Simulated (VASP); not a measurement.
Set up this calculation in VASP 6.6.1, as the native input.

- Task: relaxation of cell and atoms
- Functional: LDA
- Potentials or basis: VASP PAW LDA potentials, release 64 (Ag, As)
- Cutoff: 500 eV
- k mesh: 4 × 6 × 4
- Occupations: gaussian, width 0.1 eV
- Spin: no spin polarisation
- Dipole correction: no
- Further INCAR settings: ALGO = Normal; EDIFF = 1e-07; IBRION = 2; EDIFFG = -0.05; NSW = 100; ISIF = 3

The structure of AgAs lies in POSCAR:

```
AgAs
1.0
    4.9913820000      0.0000000000      0.0000000000
    0.0000000000      2.9607890000      0.0000000000
    0.0000000000      0.0000000000      5.1726990000
Ag As
2 2
Direct
    0.2500000000      0.0000000000      0.8352290000
    0.7500000000      0.0000000000      0.1647710000
    0.7500000000      0.5000000000      0.6656450000
    0.2500000000      0.5000000000      0.3343550000
```

One way to write it, as run:

INCAR

```
PREC = Accurate
ENCUT = 500
EDIFF = 1E-7
ISMEAR = 0
SIGMA = 0.1
LREAL = False
LASPH = True
NELM = 120
ALGO = Normal
ISIF = 3
LWAVE = False
LCHARG = False
GGA = CA
IBRION = 2
NSW = 100
EDIFFG = -0.05
GGA_COMPAT = False
NELMIN = 4
```

KPOINTS

```
regular mesh
0
Gamma
  4 6 4
```

Potentials or basis: VASP PAW LDA potentials, release 64 (Ag, As).

The run is started by

```bash
$ cat potpaw_LDA.64/Ag/POTCAR potpaw_LDA.64/As/POTCAR > POTCAR
$ mpirun -np 1 vasp_std > vasp.out
```

It gave:

```yaml
Relaxed_volume: 17.42 Å³/atom
Relaxed_cell: a = 4.680 Å, b = 2.741 Å, c = 5.431 Å, α = 90.00°, β = 90.00°, γ = 90.00°
Space_group_after_relaxing_to_0.1_Å: Pmma (No. 51)
Energy_gained_by_relaxing: 81.1 meV/atom
Ionic_steps: 20
Pressure_after_relaxing: 0.0 GPa
Largest_force_after_relaxing: 0.047 eV/Å
Band_gap_on_the_k_mesh: zero (bands 16 and 17 overlap by 1.75 eV)
```

Caveat: the relaxation stopped at a loose force limit of 0.05 eV/Å, so its end isn't a converged minimum.

It took 6.5 min on 1 thread of Intel Xeon 8481C, with other jobs on the host, peak memory 0.2 GiB.
